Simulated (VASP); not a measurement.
# Na (Im-3m) in VASP: notebook, part 2 of 2

VASP 6.6.1. Earlier steps stand in the parts before.

### Step 3. Relaxation of cell and atoms, r2SCAN

This run uses another cell than the first one, of 39.20 Å³/atom.

POSCAR reads:

```
Na
1.0
    4.2800000000      0.0000000000      0.0000000000
    0.0000000000      4.2800000000      0.0000000000
    0.0000000000      0.0000000000      4.2800000000
Na
2
Direct
    0.0000000000      0.0000000000      0.0000000000
    0.5000000000      0.5000000000      0.5000000000
```

INCAR.step1 reads:

```
ALGO = Normal ; EDIFF = 1E-4
ENCUT = 600 ; GGA = PE
ISMEAR = -1 ; LASPH = True
LCHARG = False ; LREAL = False
LWAVE = True ; NELM = 80
PREC = Accurate ; SIGMA = 0.1
```

INCAR.step2 reads:

```
ALGO = Normal ; EDIFF = 1E-6
EDIFFG = -0.01 ; ENCUT = 600
IBRION = 2 ; ISIF = 3
ISMEAR = -1 ; ISTART = 1
LASPH = True ; LCHARG = False
LMIXTAU = True ; LREAL = False
LWAVE = False ; METAGGA = R2SCAN
NELM = 80 ; NSW = 80
PREC = Accurate ; SIGMA = 0.1
```

KPOINTS reads:

```
k-points
0
Gamma
  6 6 6
```

Potentials or basis: VASP PAW PBE potentials, release 64 (Na_pv).

Started as:

```console
cat potpaw_PBE.64/Na_pv/POTCAR > POTCAR
cp INCAR.step1 INCAR
mpirun -np 1 vasp_std > vasp.out
cp INCAR.step2 INCAR
mpirun -np 1 vasp_std > vasp.out
```

OUTCAR:

```text
EDIFF = 1E-6
   EDIFFG = -0.01
   ENCUT = 600
   IBRION = 2
   ISIF = 3
   ISMEAR = -1
   ISTART = 1
   LASPH = True
   LREAL = False
   METAGGA = R2SCAN
   NELM = 80
   NSW = 80
   PREC = Accurate

 ion  position               nearest neighbor table
   1  0.000  0.000  0.000-
   2  0.500  0.500  0.500-

  LATTYP: Found a simple cubic cell.
 ALAT       =     4.2800000000

  Lattice vectors:

 A1 = (   4.2800000000,   0.0000000000,   0.0000000000)
 A2 = (   0.0000000000,   4.2800000000,   0.0000000000)
 A3 = (   0.0000000000,   0.0000000000,   4.2800000000)

Analysis of symmetry for initial positions (statically):
=====================================================================
 Subroutine PRICEL returns following result:

  LATTYP: Found a body centered cubic cell.
 ALAT       =     4.2800000000

  Lattice vectors:

 A1 = (   2.1400000000,   2.1400000000,  -2.1400000000)
 A2 = (  -2.1400000000,   2.1400000000,   2.1400000000)
 A3 = (   2.1400000000,  -2.1400000000,   2.1400000000)

   2 primitive cells build up your supercell.

 Routine SETGRP: Setting up the symmetry group for a
 simple cubic supercell.

 Subroutine GETGRP returns: Found 48 space group operations
 (whereof 48 operations were pure point group operations)
 out of a pool of 48 trial point group operations.

The static configuration has the point symmetry O_h .

Analysis of symmetry for dynamics (positions and initial velocities):
=====================================================================
 Subroutine PRICEL returns following result:

  LATTYP: Found a body centered cubic cell.
 ALAT       =     4.2800000000

  Lattice vectors:

 A1 = (   2.1400000000,   2.1400000000,  -2.1400000000)
 A2 = (  -2.1400000000,   2.1400000000,   2.1400000000)
 A3 = (   2.1400000000,  -2.1400000000,   2.1400000000)
[... 110 lines left out ...]
   ISYM   =      2    0-nonsym 1-usesym 2-fastsym
   POTIM  = 0.5000    time-step for ionic-motion
   TEBEG  =    0.0;   TEEND  =   0.0 temperature during run
   PSTRESS=    0.0 pullay stress
   NELECT =      14.0000    total number of electrons
   NUPDOWN=      -1.0000    fix difference up-down
   EMIN   =  10.00;   EMAX   =-10.00  energy-range for DOS
   EFERMI =   0.00;   METHOD = LEGACY
   ISMEAR =    -1;   SIGMA  =   0.10  broadening in eV -4-tet -1-fermi 0-gaus
   EFERMI_NEDOS =   21; number of points for ismear=-14 and -15
   IALGO  =     38    algorithm
   IMIX   =      4    mixing-type and parameters
     AMIX     =   0.40;   BMIX     =  1.00
     AMIX_MAG =   1.60;   BMIX_MAG =  1.00
  volume/ion in A,a.u.               =      39.20       264.54
  Fermi-wavevector in a.u.,A,eV,Ry     =   0.921879  1.742098 11.563050  0.849860
  Thomas-Fermi vector in A             =   2.047344
   LORBIT       =      0    0 simple, 1 ext, 2 COOP (PROOUT), +10 PAW based schemes
   METAGGA = R2SCAN    functional components
   LHFCALC =     F    Hartree Fock is set to
   AEXX    =    0.0000 exact exchange contribution
   IVDW    =     0    specifies the selected vdW correction
   LEPSILON=     F    determine dielectric tensor
   LRPA    =     F    only Hartree local field effects (RPA)
 conjugate gradient relaxation of ions
 non-spin polarized calculation
  energy-cutoff  :      600.00
  volume of cell :       78.40
 maximum number of plane-waves:      2632
 NGX is ok and might be reduce to    36

--------------------------------------- Ionic step        1  -------------------------------------------

 number of electron      13.9999991 magnetization

 Free energy of the ion-electron system (eV)
  ---------------------------------------------------
  ext. energy  EPLUGINS =         0.00000000
  ---------------------------------------------------
  free energy    TOTEN  =        -7.12005699 eV

  energy without entropy =       -7.08058050  energy(sigma->0) =       -7.10031874

------------------------ aborting loop because EDIFF is reached ----------------------------------------

  FORCE on cell =-STRESS in cart. coord.  units (eV):
  Direction    XX          YY          ZZ          XY          YZ          ZX
  --------------------------------------------------------------------------------------
  -------------------------------------------------------------------------------------
  Total       -0.1500140     -0.1500140     -0.1500140      0.0000000      0.0000000     -0.0000000
  in kB       -3.0655695     -3.0655695     -3.0655695      0.0000000      0.0000000     -0.0000000
  external PRESSURE =      -3.0655695 kB  Pullay stress =       0.0000000 kB
[... 131 lines left out ...]
--------------------------------------- Ionic step        5  -------------------------------------------

 number of electron      13.9999987 magnetization

 Free energy of the ion-electron system (eV)
  ---------------------------------------------------
  ext. energy  EPLUGINS =         0.00000000
  ---------------------------------------------------
  free energy    TOTEN  =        -7.12594141 eV

  energy without entropy =       -7.08700046  energy(sigma->0) =       -7.10647093

 E-fermi :   0.3174     XC(G=0):  -6.9087

 val. band max:        0.1389550482   @ k =   0.5000   0.3333   0.0000
 cond. band min:       0.3814766986   @ k =   0.5000   0.3333   0.1667
 fundamental gap:      0.2425216504
 Fermi energy:         0.3173589447

 k-point     1 :       0.0000    0.0000    0.0000
  band No.  band energies     occupation
      1     -25.7013      2.00000
      2     -25.7013      2.00000
      3     -25.7013      2.00000
      4     -25.6756      2.00000
      5     -25.6756      2.00000
      6     -25.6756      2.00000
      7      -3.1417      2.00000
      8       5.0366      0.00000
      9       5.0366      0.00000
     10       5.6322      0.00000
     11       5.6322      0.00000
[... 293 lines left out ...]
  FREE ENERGIE OF THE ION-ELECTRON SYSTEM (eV)
  ---------------------------------------------------
  free  energy   TOTEN  =        -7.1259414055 eV

  energy  without entropy=       -7.0870004600  energy(sigma->0) =       -7.10647093

 reached required accuracy - stopping structural energy minimisation
```

OSZICAR.step1:

```text
N       E                     dE             d eps       ncg     rms          rms(c)
DAV:   1     0.938298922518E+02    0.93830E+02   -0.82706E+03   440   0.132E+03
DAV:   2     0.649800206196E+00   -0.93180E+02   -0.92615E+02   446   0.318E+02
DAV:   3    -0.258563929164E+01   -0.32354E+01   -0.32327E+01   518   0.732E+01
DAV:   4    -0.263352301868E+01   -0.47884E-01   -0.47881E-01   494   0.970E+00
DAV:   5    -0.263473817439E+01   -0.12152E-02   -0.12151E-02   519   0.155E+00    0.287E-01
DAV:   6    -0.263423313335E+01    0.50504E-03   -0.11221E-03   546   0.499E-01    0.194E-01
DAV:   7    -0.263388247471E+01    0.35066E-03   -0.21637E-03   525   0.622E-01    0.234E-02
DAV:   8    -0.263386173282E+01    0.20742E-04   -0.16395E-04   247   0.274E-01
   1 F= -.26338617E+01 E0= -.26135740E+01  d E =-.405755E-01
```

Wall time 3.1 min (1 thread of Intel Xeon Platinum 8488C (Sapphire Rapids), shared host); peak memory 0.21 GiB.

What came out:

```
Free energy                           : -7.1259 eV
Relaxed volume                        : 37.18 Å³/atom
Relaxed cell                          : a = 4.205 Å, b = 4.205 Å, c = 4.205 Å, α = 90.00°, β = 90.00°, γ = 90.00°
Space group after relaxing (to 0.1 Å) : Im-3m (No. 229)
Energy gained by relaxing             : 2.9 meV/atom
Ionic steps                           : 5
Pressure after relaxing               : 0.0 GPa
Band gap on the k mesh                : zero (bands 7 and 8 overlap by 4.02 eV)
```

The path:
```
step  energy change (eV)  largest force (eV/Å)  pressure (GPa)  volume (Å³)
   1              0.0000                0.0000           -0.31        78.40
   2             -0.0017                0.0000           -0.26        77.55
   3             -0.0054                0.0000           -0.10        75.05
   4              0.0010                0.0000            0.67        70.20
   5             -0.0059                0.0000           -0.03        74.36
```

Final structure:
```xyz
2
Lattice="4.2052 0.0000 0.0000 0.0000 4.2052 0.0000 0.0000 0.0000 4.2052" Properties=species:S:1:pos:R:3 pbc="T T T"
Na    0.0000    0.0000    0.0000
Na    2.1026    2.1026    2.1026
```

Caveat: the PAW data sets were made with another functional, which shifts forces and pressure a little.

The gap in the log of VASP goes by the Fermi energy; the results here count the filled bands.